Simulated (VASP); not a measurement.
# BN (Fmm2) in VASP: further runs, part 2 of 2

VASP 6.6.1.

## (4) Single point, HSE06

Input file POSCAR:

```
BN
1.0
    4.1120778886      0.0000000571      0.0000001824
    1.1410171286      2.2263452705      0.0000000392
    2.9710606487     -0.8190325536      2.0702172223
B N
1 1
Direct
    0.0000486500      0.0000486500      0.9999513500
    0.6666666667      0.6666666667      0.3333333333
```

Input file INCAR.step1:

```
SYSTEM = BN
  PREC = Accurate
  ENCUT = 520
  EDIFF = 1E-5
  ISMEAR = 0
  SIGMA = 0.01
  LREAL = .False.
  LASPH = .True.
  NELM = 120
  ALGO = Normal
  ISIF = 2
  LWAVE = .True.
  NBANDS = 11
  GGA = PE
  GGA_COMPAT = .False.
```

Input file INCAR.step2:

```
SYSTEM = BN
  PREC = Accurate
  ENCUT = 520
  EDIFF = 1E-6
  ISMEAR = 0
  SIGMA = 0.01
  LREAL = .False.
  LASPH = .True.
  NELM = 120
  ALGO = Normal
  ISIF = 2
  LWAVE = .False.
  LCHARG = .True.
  GGA = PE
  LHFCALC = .True.
  HFSCREEN = 0.2079
  PRECFOCK = Normal
  LELF = .True.
  LVHAR = .True.
  NBANDS = 11
  ISTART = 1
  GGA_COMPAT = .False.
```

Input file KPOINTS:

```
regular mesh
0
Gamma
  3 3 3
  0 0 0
```

Potentials or basis: VASP PAW PBE potentials, release 64 (B, N).

On the command line:

```sh
> cat potpaw_PBE.64/B/POTCAR potpaw_PBE.64/N/POTCAR > POTCAR
> cp INCAR.step1 INCAR
> mpirun -np 1 vasp_std > vasp.out
> cp INCAR.step2 INCAR
> mpirun -np 1 vasp_std > vasp.out
```

OUTCAR:

```text
SYSTEM = BN
   PREC = Accurate
   ENCUT = 520
   EDIFF = 1E-6
   ISMEAR = 0
   LREAL = .False.
   LASPH = .True.
   NELM = 120
   ISIF = 2
   GGA = PE
   LHFCALC = .True.
   HFSCREEN = 0.2079
   PRECFOCK = Normal
   ISTART = 1

 ion  position               nearest neighbor table
   1  0.000  0.000  1.000-   2 1.44   2 1.44   2 1.44
   2  0.667  0.667  0.333-   1 1.44   1 1.44   1 1.44

  LATTYP: Found a face centered orthorhombic cell.
 ALAT       =     2.5032634054
 B/A-ratio  =     1.7306139458
 C/A-ratio  =     2.7926073433

  Lattice vectors:

 A1 = (   4.1120778886,   0.0000000571,   0.0000001824)
 A2 = (   2.9710607600,  -2.2263452134,   0.0000001432)
 A3 = (   1.1410172399,   0.8190326107,  -2.0702170399)

Analysis of symmetry for initial positions (statically):
=====================================================================
 Subroutine PRICEL returns:
 Original cell was already a primitive cell.

 Routine SETGRP: Setting up the symmetry group for a
 face centered orthorhombic supercell.

 Subroutine GETGRP returns: Found  4 space group operations
[... 165 lines left out ...]
  band No.  band energies     occupation
      1     -18.4628      2.00000
      2      -3.7179      2.00000
      3      -0.5179      2.00000
      4      -0.5079      2.00000
      5       7.1775      0.00000
      6      14.4881      0.00000
      7      14.5537      0.00000
      8      16.4204      0.00000
      9      17.4985      0.00000
     10      28.5726      0.00000
     11      29.8331      0.00000
[... 85 lines left out ...]
 k-point     8 :      -0.3333    0.3333    0.3333
  band No.  band energies     occupation
      1     -16.2029      2.00000
      2      -6.4645      2.00000
      3      -2.9475      2.00000
      4      -2.0699      2.00000
      5       9.3489      0.00000
      6      12.8077      0.00000
      7      15.4790      0.00000
      8      19.8614      0.00000
      9      21.9487      0.00000
     10      23.5339      0.00000
     11      27.2004      0.00000

------------------------ aborting loop because EDIFF is reached ----------------------------------------

  FORCE on cell =-STRESS in cart. coord.  units (eV):
  Direction    XX          YY          ZZ          XY          YZ          ZX
  --------------------------------------------------------------------------------------
  -------------------------------------------------------------------------------------
  Total        0.0090891     -0.2968096     -0.3516762     -0.2153023     -0.0693415      0.1463604
  in kB        0.7683578    -25.0910461    -29.7292425    -18.2007610     -5.8618412     12.3726954
  external PRESSURE =     -18.0173103 kB  Pullay stress =       0.0000000 kB

 VOLUME and BASIS-vectors are now :
 -----------------------------------------------------------------------------
  energy-cutoff  :      520.00
  volume of cell :       18.95
      direct lattice vectors                 reciprocal lattice vectors
     4.112077889  0.000000057  0.000000182     0.243186075 -0.124634514 -0.398315835
     1.141017129  2.226345270  0.000000039    -0.000000014  0.449166633  0.177702191
     2.971060649 -0.819032554  2.070217222    -0.000000021  0.000000002  0.483041130

 POSITION                                       TOTAL-FORCE (eV/Angst)
 -----------------------------------------------------------------------------------
      2.97117     -0.81888      2.07012         0.004644      0.006198     -0.004213
      4.49242      1.21122      0.69007        -0.004644     -0.006198      0.004213
 -----------------------------------------------------------------------------------
    total drift:                               -0.000025     -0.000013      0.000016

  FREE ENERGIE OF THE ION-ELECTRON SYSTEM (eV)
  ---------------------------------------------------
  free  energy   TOTEN  =       -20.3378726226 eV

  energy  without entropy=      -20.3378726226  energy(sigma->0) =      -20.33787262
```

OSZICAR.step1:

```text
N       E                     dE             d eps       ncg     rms          rms(c)
DAV:   1     0.800443951852E+01    0.80044E+01   -0.43715E+03   184   0.659E+02
DAV:   2    -0.188298208728E+02   -0.26834E+02   -0.26409E+02   211   0.156E+02
DAV:   3    -0.193499093765E+02   -0.52009E+00   -0.51955E+00   218   0.188E+01
DAV:   4    -0.193516712815E+02   -0.17619E-02   -0.17618E-02   194   0.120E+00
DAV:   5    -0.193516803332E+02   -0.90517E-05   -0.90517E-05   231   0.753E-02    0.807E+00
DAV:   6    -0.176854729009E+02    0.16662E+01   -0.53794E+00   207   0.129E+01    0.369E+00
DAV:   7    -0.175202355317E+02    0.16524E+00   -0.27338E-01   188   0.372E+00    0.224E+00
DAV:   8    -0.174810132783E+02    0.39222E-01   -0.11727E-01   203   0.209E+00    0.255E-01
DAV:   9    -0.174815908207E+02   -0.57754E-03   -0.22857E-03   194   0.408E-01    0.134E-01
DAV:  10    -0.174820608304E+02   -0.47001E-03   -0.59092E-04   194   0.173E-01    0.267E-02
DAV:  11    -0.174820900209E+02   -0.29190E-04   -0.55638E-05   206   0.521E-02    0.195E-02
DAV:  12    -0.174820898778E+02    0.14307E-06   -0.95812E-06   194   0.211E-02
   1 F= -.17482090E+02 E0= -.17482090E+02  d E =-.867499E-28
```

Run time: 32 s. Hardware: 1 thread of AMD EPYC 7R43 (Zen 3), shared host; peak memory 0.2 GiB.

Results:

* Free energy: -20.3379 eV
* Pressure: -1.8 GPa
* Largest force: 0.009 eV/Å
* Band gap on the k mesh: 5.77 eV (least direct gap 5.99 eV)

Forces in eV/Å, atoms in the order of the input:
```
B    0.005  0.006 -0.004
N   -0.005 -0.006  0.004
```

Levels at points of the mesh, in eV from the valence-band top:
| k point | band 1 | band 2 | band 3 | band 4 | band 5 | band 6 | band 7 | band 8 |
| --- | --- | --- | --- | --- | --- | --- | --- | --- |
| (0.00, 0.00, 0.00) | -19.59 | -4.84 | -1.64 | -1.63 | 6.05 | 13.36 | 13.43 | 15.29 |

Caveat: the k points lie up to 1.01 Å⁻¹ apart; the PAW data sets were made with another functional, which shifts forces and pressure a little. A k mesh can miss the band edges.

## (5) The runs side by side

```csv
level,cutoff (eV),grid for exact exchange (PRECFOCK),share of exact exchange,screening parameter,gap on the mesh (eV),pressure (GPa),largest force (eV/Å)
PBEsol,600,-,-,-,4.23,0.6,0.01
B3LYP,520,Normal,0.2,-,6.20,0.0,0.01
HSE06,520,Normal,0.25,0.2079 1/Å,5.77,-1.8,0.01
```

Alike in all rows: task single point; potentials or basis VASP PAW PBE potentials, release 64 (B, N); no spin polarisation; cell as given; k mesh 3 × 3 × 3; smearing gaussian 0.01 eV.

Caveats: all runs use coarse meshes; the PAW data sets were made with another functional, which shifts forces and pressure a little.

Absolute energies hang on the potentials; compare differences alone.
